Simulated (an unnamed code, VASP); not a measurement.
## Ta16C in VASP and in the unnamed code

```
CELL_PARAMETERS angstrom
6.62000 0.00000 0.00000
0.00000 6.62000 0.00000
0.00000 0.00000 6.62000
ATOMIC_POSITIONS crystal
Ta 0.00844 0.98468 0.99972
Ta 0.49199 0.98466 0.99971
Ta 0.00845 0.50112 0.99971
Ta 0.98754 0.00547 0.49971
Ta 0.25020 0.24290 0.25135
Ta 0.49201 0.50108 0.99972
Ta 0.51289 0.00549 0.49971
Ta 0.75021 0.24285 0.23914
Ta 0.98762 0.48020 0.49969
Ta 0.25025 0.74288 0.29778
Ta 0.25022 0.24289 0.74806
Ta 0.51281 0.48021 0.49971
Ta 0.75023 0.74282 0.25135
Ta 0.75024 0.24287 0.76027
Ta 0.25020 0.74285 0.70167
Ta 0.75021 0.74282 0.74807
C 0.25023 0.74285 0.99972
```

Alike in both runs: functional PBE; dispersion D3(BJ); k mesh 3 × 3 × 3; occupations gaussian, width 0.05 eV; no spin polarisation.

The unnamed code relaxed the structure, and its values are those at the end. VASP's run is a single point on that final structure, the one shown.

|  | VASP | unnamed code |
| --- | --- | --- |
| version | VASP 6.6.1 | unnamed code |
| potentials or method | VASP PAW PBE potentials, release 64 (Ta_pv, C) | scalar-relativistic, plane waves, PAW |
| plane-wave cutoff (eV) | 520 | 420 |
| valence electrons in the cell | 180 | 212 |

The unnamed code gave:

| Item | Value |
| --- | --- |
| rms of the force components (eV/Å) | 0.002 |

Task: What did VASP give for the same quantities?

Result: rms of the force components (eV/Å): 0.010.

VASP's potentials hold 180 valence electrons a cell and the unnamed code's 212, so a difference there can come from the potentials and not from the codes.

Neither program's run includes spin-orbit coupling.

Time and hardware:

|  | VASP | unnamed code |
| --- | --- | --- |
| wall time | not given | 51 s |
| run on | 1 core | 4 threads |
| processor | virtual AMD Turin | Intel Xeon 6975P-C (Granite Rapids) |
| launch command | `mpirun -np 1 vasp_std > vasp.out` | `dft run input.yaml --threads 4 --pin off --max-ram 10240MiB --backend cpu --events-out ev --progress --plain --runs-dir out` |

Each time is that of a single run on a host shared with other jobs, which can slow it. The unnamed code's time covers its whole relaxation, of 10 steps. The unnamed code was a development build.
